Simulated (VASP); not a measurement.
**Rh: single point with r2SCAN**

Rh:

```xyz
1
Lattice="0.0000 1.9586 1.8445 1.9586 0.0000 1.8445 1.9586 1.9586 0.0000" Properties=species:S:1:pos:R:3 pbc="T T T"
Rh    0.0000    0.0000    0.0000
```

This cell differs from its parent crystal: strain +0.030 along x and y, -0.030 along z.

```yaml
Program: VASP 6.6.1
Task: single point
Functional: r2SCAN
Potentials_or_basis: VASP PAW PBE potentials, release 64 (Rh_pv)
Cutoff: 520 eV
k_mesh: 22 × 22 × 22
Occupations: gaussian, width 0.15 eV
Spin: no spin polarisation
```

The pressure is -6.5 GPa. The band gap on the k mesh is zero (an odd number of electrons rules out a gap without spin polarisation).

Stress tensor (GPa, compression positive):
```
-10.74   0.00   0.00
  0.00 -10.74   0.00
  0.00   0.00   1.96
```

Levels at points of the mesh, in eV from the Fermi level:
```csv
k point,band 3,band 4,band 5,band 6,band 7,band 8,band 9,band 10,band 11,band 12
"(0.00, 0.00, 0.00)",-47.69,-7.95,-3.20,-3.20,-2.59,-1.40,-0.67,16.81,17.45,21.72
"(0.50, 0.00, 0.00)",-47.77,-6.08,-3.45,-2.77,0.40,0.74,0.96,8.82,16.22,17.45
"(0.50, 0.50, 0.00)",-48.04,-6.26,-5.94,0.48,1.04,1.04,4.37,13.10,13.10,13.68
"(0.50, 0.00, 0.50)",-47.92,-6.24,-5.84,0.48,0.72,1.24,3.03,11.95,13.93,14.58
```

Wall time 3.6 min on 1 thread of Intel(R) Xeon(R) 6975P-C (Granite Rapids) (shared host), peak memory 0.26 GiB.

Caveat: the cell differs from its parent crystal (strain +0.030 along x and y, -0.030 along z); the stress differs along the axes, from -11 to 2 GPa; the PAW data sets were made with another functional, which shifts forces and pressure a little.
